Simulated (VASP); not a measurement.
Set up this calculation in VASP 6.6.1, as the native input.

* Task: relaxation of cell and atoms
* Functional: PBE
* Potentials or basis: VASP PAW PBE potentials, release 64 (Tm_3, I), 4f in core
* Cutoff: 500 eV
* k mesh: 4 × 4 × 8
* Occupations: gaussian, width 0.1 eV
* Spin: no spin polarisation
* Dipole correction: no
* Further INCAR settings: ALGO = Normal; EDIFF = 1e-07; IBRION = 2; EDIFFG = -0.001; NSW = 80; ISIF = 3

The structure of TmI4 lies in POSCAR:

```
TmI4
1.0
    5.3494033726     -5.6381342912      0.0000000000
    5.3494033726      5.6381342912      0.0000000000
    0.0000000000      0.0000000000      4.0251599137
Tm I
1 4
Direct
    0.0000000000      0.0000000000      0.0000000000
    0.8049594840      0.1950405160      0.5000000000
    0.1950405160      0.8049594840      0.5000000000
    0.2798298837      0.2798298837      0.0000000000
    0.7201701163      0.7201701163      0.0000000000
```

The input as run:

INCAR

```
PREC = Accurate ; ENCUT = 500
EDIFF = 1E-7 ; ISMEAR = 0
SIGMA = 0.1 ; LREAL = False
LASPH = True ; NELM = 200
ALGO = Normal ; ISIF = 3
LWAVE = False ; LCHARG = False
GGA = PE ; IBRION = 2
NSW = 80 ; EDIFFG = -0.001
GGA_COMPAT = False ; NELMIN = 4
LMAXMIX = 6
```

KPOINTS

```
regular mesh
0
Gamma
  4 4 8
```

Potentials or basis: VASP PAW PBE potentials, release 64 (Tm_3, I), 4f in core.

Command:

```sh
$ cat potpaw_PBE.64/Tm_3/POTCAR potpaw_PBE.64/I/POTCAR > POTCAR
$ mpirun -np 1 vasp_std > vasp.out
```

Results of the run:

```
Relaxed volume                        : 49.03 Å³/atom
Relaxed cell                          : a = 7.816 Å, b = 7.816 Å, c = 4.020 Å, α = 90.00°, β = 90.00°, γ = 93.47°
Space group after relaxing (to 0.1 Å) : Cmmm (No. 65)
Energy gained by relaxing             : 0.1 meV/atom
Ionic steps                           : 45
Pressure after relaxing               : 0.0 GPa
Band gap on the k mesh                : zero (an odd number of electrons rules out a gap without spin polarisation)
```

Caveat: spin-orbit coupling is left out, which moves the levels of the heavy elements; this functional lacks dispersion, which binds layers or chains, so the pressure and a relaxed spacing across them are unreliable; the 4f electrons are frozen in the core, so they carry no moment and show no levels; an odd number of electrons without spin polarisation forces a metal; a magnetic or distorted state may lie lower; the run has no spin polarisation.

It took 33 min on 1 thread of AMD EPYC 9R45 96-Core Processor (Zen 5), on a shared host, peak memory 0.42 GiB.
